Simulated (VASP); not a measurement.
## Pd: single point with PBE+U

Pd:

```xyz
2
Lattice="2.7837 0.0000 0.0000 -1.3918 2.4107 0.0000 0.0000 0.0000 4.6289" Properties=species:S:1:pos:R:3 pbc="T T T"
Pd    1.3918    0.8036    3.4717
Pd    0.0000    1.6071    1.1572
```

This isn't the form of Pd at room conditions, which is fcc.

```json
{
  "Program": "VASP 6.6.1",
  "Task": "single point",
  "Functional": "PBE",
  "Potentials or basis": "VASP PAW PBE potentials, release 64 (Pd_sv_GW)",
  "Cutoff": "630 eV",
  "k mesh": "14 × 14 × 7",
  "Occupations": "fermi-dirac, width 0.05 eV",
  "Spin": "collinear spin",
  "Starting moments": "[0.6, 0.6] μB",
  "Hubbard terms": "Pd d U = 8.0 eV",
  "Dipole correction": "no",
  "Further INCAR settings": "ALGO = Normal; EDIFF = 1e-06; NBANDS = 29"
}
```

```
Pressure                                              : -0.6 GPa
Net moment                                            : 0.96 μB per cell
Site moments                                          : Pd +0.56 μB
Valence electrons inside the program's atomic spheres : Pd 15.80
```

Stress tensor (GPa, compression positive):
```
-2.99  0.00  0.00
 0.00 -2.99  0.00
 0.00  0.00  4.14
```

Levels at points of the mesh, in eV from the Fermi level:
Spin up:
| k point | band 15 | band 16 | band 17 | band 18 | band 19 | band 20 | band 21 | band 22 |
| --- | --- | --- | --- | --- | --- | --- | --- | --- |
| (0.00, 0.00, 0.00) | -3.56 | -2.74 | -2.74 | -1.47 | -1.47 | 1.64 | 6.64 | 17.49 |
| (0.50, 0.00, 0.00) | -2.34 | -1.49 | -1.32 | -1.24 | 2.51 | 4.40 | 9.86 | 10.11 |
Spin down:
```csv
k point,band 13,band 14,band 15,band 16,band 17,band 18,band 19,band 20,band 21,band 22
"(0.00, 0.00, 0.00)",-2.31,-2.10,-2.10,-1.76,-1.76,-1.00,-1.00,1.49,7.24,17.28
"(0.50, 0.00, 0.00)",-2.94,-1.61,-1.21,-0.77,0.51,0.70,3.03,4.95,9.98,10.08
```

Eigenvalues of the final occupation matrices:
| site | spin | trace | eigenvalues |
| --- | --- | --- | --- |
| site 1 d | 1 | 4.13 | 0.82 0.83 0.83 0.83 0.83 |
| site 1 d | 2 | 3.55 | 0.64 0.64 0.67 0.80 0.80 |
| site 2 d | 1 | 4.13 | 0.82 0.83 0.83 0.83 0.83 |
| site 2 d | 2 | 3.55 | 0.64 0.64 0.67 0.80 0.80 |

Wall time 7.4 min on 1 thread of AMD EPYC 7R43 64-Core Processor (Zen 3), with other jobs on the host, peak memory 0.27 GiB.

Caveat: the stress differs along the axes, from -3 to 4 GPa; the U is typed as a test and isn't derived for this compound.
